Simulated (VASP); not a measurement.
The system is Te6PdS2.

```
Te S Pd
1.0
     4.68987    0.00000    0.00000
    -0.57920    7.35947    0.00000
    -1.24521   -2.27258    8.44894
Te S Pd
6 2 1
Direct
  0.25530 0.19410 0.44510
  0.74470 0.80590 0.55490
  0.30390 0.14280 0.84080
  0.69610 0.85720 0.15920
  0.09460 0.48930 0.21820
  0.90540 0.51070 0.78180
  0.31470 0.23970 0.21790
  0.68530 0.76030 0.78210
  0.00000 0.00000 0.00000
```

- Program: VASP 6.6.1
- Task: relaxation of the atoms
- Functional: r2SCAN
- Potentials or basis: VASP PAW PBE potentials, release 64 (Te, S, Pd)
- Cutoff: 500 eV
- k mesh: 4 × 3 × 2, shifted
- Occupations: fermi-dirac, width 0.1 eV
- Spin: no spin polarisation

At the start: pressure 6.7 GPa; volume 32.40 Å³/atom.

**Question.** How do energy, volume and symmetry change on relaxing?

**Answer.** Over 59 steps the energy falls by 538.8 meV/atom at a fixed cell; space group P-1 (No. 2, to 0.1 Å) before and after.

The path:
| step | energy change (eV) | largest force (eV/Å) | pressure (GPa) |
| --- | --- | --- | --- |
| 1 | 0.0000 | 5.6883 | 6.65 |
| 3 | -2.9167 | 1.1534 | -2.83 |
| 5 | -2.9790 | 0.9846 | -3.44 |
| 7 | -2.9725 | 1.4434 | -0.64 |
| 9 | -3.0773 | 0.8894 | -2.13 |
| 11 | -3.2437 | 0.6922 | -2.83 |
| 13 | -3.6273 | 0.7754 | -2.63 |
| 15 | -4.0253 | 2.5630 | 1.55 |
| 17 | -4.1929 | 0.9423 | 0.04 |
| 19 | -4.4571 | 0.8516 | 1.72 |
| 21 | -4.5981 | 0.5215 | 1.61 |
| 23 | -4.6659 | 0.3350 | 0.76 |
| 25 | -4.7360 | 0.4093 | 1.74 |
| 27 | -4.8065 | 0.1527 | 1.57 |
| 29 | -4.8131 | 0.1490 | 1.22 |
| 31 | -4.8212 | 0.1304 | 1.45 |
| 33 | -4.8275 | 0.0896 | 1.58 |
| 35 | -4.8306 | 0.1339 | 1.23 |
| 37 | -4.8327 | 0.0790 | 1.28 |
| 39 | -4.8332 | 0.2215 | 1.17 |
| 41 | -4.8394 | 0.0607 | 1.32 |
| 43 | -4.8444 | 0.0552 | 1.27 |
| 45 | -4.8468 | 0.0865 | 1.04 |
| 47 | -4.8475 | 0.0772 | 1.03 |
| 49 | -4.8484 | 0.0156 | 1.18 |
| 51 | -4.8485 | 0.0144 | 1.18 |
| 53 | -4.8486 | 0.0219 | 1.14 |
| 55 | -4.8488 | 0.0144 | 1.15 |
| 57 | -4.8488 | 0.0191 | 1.16 |
| 59 | -4.8489 | 0.0090 | 1.16 |

Final structure:
```xyz
9
Lattice="4.6899 0.0000 0.0000 -0.5792 7.3595 0.0000 -1.2452 -2.2726 8.4489" Properties=species:S:1:pos:R:3 pbc="T T T"
Te    0.3026   -0.0883    4.3073
Te    2.5629    5.1752    4.1416
Te    0.5164   -0.5153    7.6273
Te    2.3490    5.6022    0.8217
Te    3.9487    3.6794    2.2978
Te   -1.0833    1.4075    6.1511
S     1.1016    1.3935    1.4743
S     1.7639    3.6934    6.9746
Pd    0.0000    0.0000    0.0000
```

Caveat: the PAW data sets were made with another functional, which shifts forces and pressure a little.

The r2SCAN relaxation behind this (9 atoms in its input) took 86 min (wall time) on 4 MPI ranks of Intel Xeon Platinum 8488C (Sapphire Rapids). Launch command: `mpirun -np 4 vasp_std > vasp.out`. The host was shared, so the time is rough.
